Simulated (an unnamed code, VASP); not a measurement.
Two plane-wave programs on Sb

```
CELL_PARAMETERS angstrom
2.68120 -2.68281 0.00000
2.68120 2.68281 0.00000
0.00000 0.00000 3.78049
ATOMIC_POSITIONS crystal
Sb 0.75000 0.25000 0.75011
Sb 0.25000 0.75000 0.24989
```

Alike in both runs: functional PBE; k mesh 16 × 16 × 12; occupations gaussian, width 0.1 eV; no spin polarisation.

The unnamed code relaxed the structure, and its values are those at the end. VASP's run is a single point on that final structure, the one shown.

```csv
,VASP,unnamed code
version,VASP 6.6.1,unnamed code
potentials or method,"VASP PAW PBE potentials, release 64 (Sb)","scalar-relativistic, plane waves, PAW"
plane-wave cutoff (eV),520,420
valence electrons in the cell,10,30
```

```tsv
	VASP	unnamed code	unnamed code less VASP
gap on the k mesh at the Fermi level (eV)	none	none	-
pressure (GPa)	-0.1	0.0	+0.14
```

A gap of «none» marks a metal or a gap that the smearing closes. VASP's potentials hold 10 valence electrons a cell and the unnamed code's 30, so a difference there can come from the potentials and not from the codes.

Neither program's run includes spin-orbit coupling.

Cost of the runs:

|  | unnamed code | VASP |
| --- | --- | --- |
| wall time | 9.5 min | not given |
| run on | 1 thread | 1 core |
| processor | Arm Neoverse V2 | Intel Xeon 6975P-C (Granite Rapids) |
| launch command | `dft run input.yaml --threads 1 --pin off --max-ram 2560MiB --backend cpu --events-out ev --progress --plain --runs-dir out` | `mpirun -np 1 vasp_std > vasp.out` |

Each run was timed once on a shared host, so it is rough. The unnamed code's time covers its whole relaxation, of 18 steps. The unnamed code was a development build.
